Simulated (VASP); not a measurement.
# Al (I4/mmm) in VASP: single point with PBEsol

Aim: the single point of Al with PBEsol.

Program: VASP 6.6.1. These are calculated values, not measurements. Logs are shortened: lines on timing, memory, paths and dates and some standing lists are left out, and cuts for length are marked.

### Step 1. The cell of the first run

The structure is tetragonal, space group I4/mmm (No. 139). The conventional cell has a = 3.005 Å, b = 3.005 Å, c = 3.947 Å, α = 90.00°, β = 90.00°, γ = 90.00°. Al (site symmetry 4/mmm) has 14 Al at 2.90 to 3.95 Å within 4.0 Å.

### Step 2. Single point, PBEsol (strain +0.050 along x and y, -0.025 along z)

Input file INCAR:

```
SYSTEM = Al
PREC = Accurate ; ENCUT = 500
EDIFF = 1E-6 ; ISMEAR = 0
SIGMA = 0.15 ; LREAL = .False.
LASPH = .True. ; NELM = 120
ALGO = Normal ; ISIF = 2
LWAVE = .False. ; LCHARG = .False.
GGA = PS ; NBANDS = 8
GGA_COMPAT = .False.
```

Input file KPOINTS:

```
Automatic mesh
0
Gamma
  20 20 20
  0 0 0
```

Input file POSCAR:

```
Al
1.0
    0.0000000000      2.1251790000      1.9733805000
    2.1251790000      0.0000000000      1.9733805000
    2.1251790000      2.1251790000      0.0000000000
Al
1
Direct
    0.0000000000      0.0000000000      0.0000000000
```

Potentials or basis: VASP PAW PBE potentials, release 64 (Al).

Command:

```console
$ cat potpaw_PBE.64/Al/POTCAR > POTCAR
$ mpirun -np 1 vasp_std > vasp.out
```

OUTCAR:

```text
SYSTEM = Al
   PREC = Accurate
   ENCUT = 500
   EDIFF = 1E-6
   ISMEAR = 0
   LREAL = .False.
   LASPH = .True.
   NELM = 120
   ISIF = 2
   GGA = PS

 ion  position               nearest neighbor table
   1  0.000  0.000  0.000-

  LATTYP: Found a body centered tetragonal cell.
 ALAT       =     3.0054569643
 C/A-ratio  =     1.3131983079

  Lattice vectors:

 A1 = (   0.0000000000,  -2.1251790000,  -1.9733805000)
 A2 = (   0.0000000000,   2.1251790000,  -1.9733805000)
 A3 = (   2.1251790000,   0.0000000000,   1.9733805000)

Analysis of symmetry for initial positions (statically):
=====================================================================
 Subroutine PRICEL returns:
 Original cell was already a primitive cell.

 Routine SETGRP: Setting up the symmetry group for a
 body centered tetragonal supercell.

 Subroutine GETGRP returns: Found 16 space group operations
 (whereof 16 operations were pure point group operations)
 out of a pool of 16 trial point group operations.

The static configuration has the point symmetry D_4h.

Analysis of symmetry for dynamics (positions and initial velocities):
=====================================================================
 Subroutine PRICEL returns:
 Original cell was already a primitive cell.

 Routine SETGRP: Setting up the symmetry group for a
 body centered tetragonal supercell.

 Subroutine GETGRP returns: Found 16 space group operations
 (whereof 16 operations were pure point group operations)
 out of a pool of 16 trial point group operations.

The dynamic configuration has the point symmetry D_4h.

 Subroutine INISYM returns: Found 16 space group operations
 (whereof 16 operations are pure point group operations),
 and found     1 'primitive' translations

----------------------------------------------------------------------------------------

                                     Primitive cell

  volume of cell :      17.8251

  direct lattice vectors                    reciprocal lattice vectors
     0.000000000  2.125179000  1.973380500    -0.235274299  0.235274299  0.253372322
     2.125179000  0.000000000  1.973380500     0.235274299 -0.235274299  0.253372322
     2.125179000  2.125179000  0.000000000     0.235274299  0.235274299 -0.253372322

  length of vectors
     2.900106270  2.900106270  3.005456964     0.418217079  0.418217079  0.418217079

  position of ions in fractional coordinates (direct lattice)
     0.000000000  0.000000000  0.000000000

  ion indices of the primitive-cell ions
   primitive index   ion index
                 1           1

----------------------------------------------------------------------------------------

 KPOINTS: Automatic mesh

Automatic generation of k-mesh.
 Grid dimensions read from file:
 generate k-points for:   20   20   20

 Generating k-lattice:

  Cartesian coordinates                     Fractional coordinates (reciprocal lattice)
    -0.011763715  0.011763715  0.012668616     0.050000000 -0.000000000  0.000000000
     0.011763715 -0.011763715  0.012668616    -0.000000000  0.050000000  0.000000000
     0.011763715  0.011763715 -0.012668616     0.000000000  0.000000000  0.050000000

  Length of vectors
     0.020910854  0.020910854  0.020910854

  Shift w.r.t. Gamma in fractional coordinates (k-lattice)
     0.000000000  0.000000000  0.000000000

 Subroutine IBZKPT returns following result:
 ===========================================

 Found    641 irreducible k-points:

 Following reciprocal coordinates:
            Coordinates               Weight
  0.000000  0.000000  0.000000      1.000000
  0.050000  0.000000  0.000000      8.000000
  0.100000  0.000000  0.000000      8.000000
  0.150000  0.000000  0.000000      8.000000
  0.200000  0.000000  0.000000      8.000000
  0.250000  0.000000  0.000000      8.000000
[... 16 lines left out ...]
 -0.400000  0.050000  0.000000      8.000000
 -0.350000  0.050000  0.000000      8.000000
 [... further k-points ...]
   k-points           NKPTS =    641   k-points in BZ     NKDIM =    641   number of bands    NBANDS=      8
   number of dos      NEDOS =    301   number of ions     NIONS =      1
   total plane-waves  NPLWV =  13824
   dimension x,y,z NGX =    24 NGY =   24 NGZ =   24
   dimension x,y,z NGXF=    48 NGYF=   48 NGZF=   48
   ions per type =               1
   NGX,Y,Z   is equivalent  to a cutoff of  13.76, 13.76, 13.28 a.u.
   NGXF,Y,Z  is equivalent  to a cutoff of  27.52, 27.52, 26.55 a.u.
 SYSTEM =  Al
   PREC   = accura    normal or accurate (medium, high low for compatibility)
   ISTART =      0    job   : 0-new  1-cont  2-samecut
   ICHARG =      2    charge: 1-file 2-atom 10-const
   ISPIN  =      1    spin polarized calculation?
   LNONCOLLINEAR =      F non collinear calculations
   LSORBIT =      F    spin-orbit coupling
   LASPH  =      T    aspherical Exc in radial PAW
   ENCUT  =  500.0 eV  36.75 Ry    6.06 a.u.   5.29  5.29  5.48*2*pi/ulx,y,z
   NELM   =    120;   NELMIN=  2; NELMDL= -5     # of ELM steps
   EDIFF  = 0.1E-05   stopping-criterion for ELM
   LREAL  =      F    real-space projection
   EDIFFG = 0.1E-04   stopping-criterion for IOM
   NSW    =      0    number of steps for IOM
   IBRION =     -1    ionic relax: 0-MD 1-quasi-New 2-CG
   NFREE  =      0    steps in history (QN), initial steepest desc. (CG)
   ISIF   =      2    stress and relaxation
   ISYM   =      2    0-nonsym 1-usesym 2-fastsym
   POTIM  = 0.5000    time-step for ionic-motion
   TEBEG  =    0.0;   TEEND  =   0.0 temperature during run
   PSTRESS=    0.0 pullay stress
   NELECT =       3.0000    total number of electrons
   NUPDOWN=      -1.0000    fix difference up-down
   EMIN   =  10.00;   EMAX   =-10.00  energy-range for DOS
   EFERMI =   0.00;   METHOD = LEGACY
   ISMEAR =     0;   SIGMA  =   0.15  broadening in eV -4-tet -1-fermi 0-gaus
   EFERMI_NEDOS =   21; number of points for ismear=-14 and -15
   IALGO  =     38    algorithm
   IMIX   =      4    mixing-type and parameters
     AMIX     =   0.40;   BMIX     =  1.00
     AMIX_MAG =   1.60;   BMIX_MAG =  1.00
  volume/ion in A,a.u.               =      17.83       120.29
  Fermi-wavevector in a.u.,A,eV,Ry     =   0.903867  1.708061 11.115632  0.816976
  Thomas-Fermi vector in A             =   2.027245
   LORBIT       =      0    0 simple, 1 ext, 2 COOP (PROOUT), +10 PAW based schemes
   GGA     = PS    functional components
   LHFCALC =     F    Hartree Fock is set to
   AEXX    =    0.0000 exact exchange contribution
   IVDW    =     0    specifies the selected vdW correction
   LEPSILON=     F    determine dielectric tensor
   LRPA    =     F    only Hartree local field effects (RPA)
 non-spin polarized calculation
 Gauss-broadening in eV      SIGMA  =   0.15
  energy-cutoff  :      500.00
  volume of cell :       17.83
 maximum number of plane-waves:       471
 NGX is ok and might be reduce to    24

 number of electron       3.0000000 magnetization

 Free energy of the ion-electron system (eV)
  ---------------------------------------------------
  ext. energy  EPLUGINS =         0.00000000
  ---------------------------------------------------
  free energy    TOTEN  =        -4.05278437 eV

  energy without entropy =       -4.04771671  energy(sigma->0) =       -4.05025054

 E-fermi :   7.1641     XC(G=0):  -9.9788

 val. band max:        7.1592197989   @ k =  -0.3000   0.2500   0.0500
 cond. band min:       7.1733876378   @ k =  -0.4000   0.1000   0.4000
 fundamental gap:      0.0141678389
 Fermi energy:         7.1641402585

 k-point     1 :       0.0000    0.0000    0.0000
  band No.  band energies     occupation
      1      -3.4382      2.00000
      2      19.1692      0.00000
      3      19.1692      0.00000
      4      19.9062      0.00000
      5      20.1622      0.00000
      6      20.3803      0.00000
      7      20.3803      0.00000
      8      23.1836      0.00000

 k-point     2 :       0.0500    0.0000    0.0000
  band No.  band energies     occupation
      1      -3.3735      2.00000
      2      17.9847      0.00000
      3      18.8276      0.00000
      4      19.3336      0.00000
      5      20.6481      0.00000
      6      20.8021      0.00000
      7      21.0342      0.00000
      8      23.8487      0.00000

 k-point     3 :       0.1000    0.0000    0.0000
  band No.  band energies     occupation
      1      -3.1795      2.00000
      2      16.1077      0.00000
      3      18.2803      0.00000
      4      18.8278      0.00000
      5      21.1582      0.00000
      6      21.4631      0.00000
      7      21.5056      0.00000
      8      23.3929      0.00000

 k-point     4 :       0.1500    0.0000    0.0000
  band No.  band energies     occupation
      1      -2.8568      2.00000
      2      14.1790      0.00000
      3      17.7822      0.00000
      4      18.4269      0.00000
      5      21.1134      0.00000
      6      21.6178      0.00000
      7      22.1895      0.00000
      8      23.3692      0.00000

 k-point     5 :       0.2000    0.0000    0.0000
  band No.  band energies     occupation
      1      -2.4061      2.00000
      2      12.2926      0.00000
      3      17.3759      0.00000
      4      18.1270      0.00000
      5      20.9115      0.00000
      6      21.0056      0.00000
      7      22.3034      0.00000
      8      23.9244      0.00000
[... 177 lines left out ...]
 k-point    22 :      -0.4500    0.0500    0.0000
  band No.  band energies     occupation
      1       2.0789      2.00000
      2       3.9014      2.00000
      3      16.4367      0.00000
      4      17.5077      0.00000
      5      18.1913      0.00000
      6      18.3330      0.00000
      7      21.4617      0.00000
      8      24.1265      0.00000

 k-point    23 :      -0.4000    0.0500    0.0000
  band No.  band energies     occupation
      1       0.9800      2.00000
      2       5.2825      2.00000
      3      16.8448      0.00000
      4      17.1828      0.00000
      5      18.0572      0.00000
      6      18.7870      0.00000
      7      21.2096      0.00000
      8      24.7783      0.00000

 k-point    24 :      -0.3500    0.0500    0.0000
  band No.  band energies     occupation
      1       0.0000      2.00000
      2       6.7723      1.99978
      3      16.9519      0.00000
      4      17.3101      0.00000
      5      18.0846      0.00000
      6      19.3608      0.00000
      7      21.0667      0.00000
      8      25.5117      0.00000

 [... further k-points ...]

------------------------ aborting loop because EDIFF is reached ----------------------------------------

  FORCE on cell =-STRESS in cart. coord.  units (eV):
  Direction    XX          YY          ZZ          XY          YZ          ZX
  --------------------------------------------------------------------------------------
  -------------------------------------------------------------------------------------
  Total       -0.7610792     -0.7610792     -0.5138679      0.0000000      0.0000000      0.0000000
  in kB      -68.4082620    -68.4082620    -46.1881147      0.0000000      0.0000000      0.0000000
  external PRESSURE =     -61.0015462 kB  Pullay stress =       0.0000000 kB

 VOLUME and BASIS-vectors are now :
 -----------------------------------------------------------------------------
  energy-cutoff  :      500.00
  volume of cell :       17.83
      direct lattice vectors                 reciprocal lattice vectors
     0.000000000  2.125179000  1.973380500    -0.235274299  0.235274299  0.253372322
     2.125179000  0.000000000  1.973380500     0.235274299 -0.235274299  0.253372322
     2.125179000  2.125179000  0.000000000     0.235274299  0.235274299 -0.253372322

 POSITION                                       TOTAL-FORCE (eV/Angst)
 -----------------------------------------------------------------------------------
      0.00000      0.00000      0.00000         0.000000      0.000000      0.000000
 -----------------------------------------------------------------------------------
    total drift:                               -0.000000      0.000000      0.000000

  FREE ENERGIE OF THE ION-ELECTRON SYSTEM (eV)
  ---------------------------------------------------
  free  energy   TOTEN  =        -4.0527843712 eV

  energy  without entropy=       -4.0477167072  energy(sigma->0) =       -4.05025054
```

Run time: 42 s. Hardware: 1 thread of Intel Xeon 8481C, shared host; peak memory 0.19 GiB.

Results:

* Free energy: -4.0528 eV
* Pressure: -6.1 GPa
* Band gap on the k mesh: zero (an odd number of electrons rules out a gap without spin polarisation)

Stress tensor (GPa, compression positive):
```
-6.84  0.00  0.00
 0.00 -6.84  0.00
 0.00  0.00 -4.62
```

Caveat: the cell differs from its parent crystal (strain +0.050 along x and y, -0.025 along z); the cell stands under tension; the PAW data sets were made with another functional, which shifts forces and pressure a little.
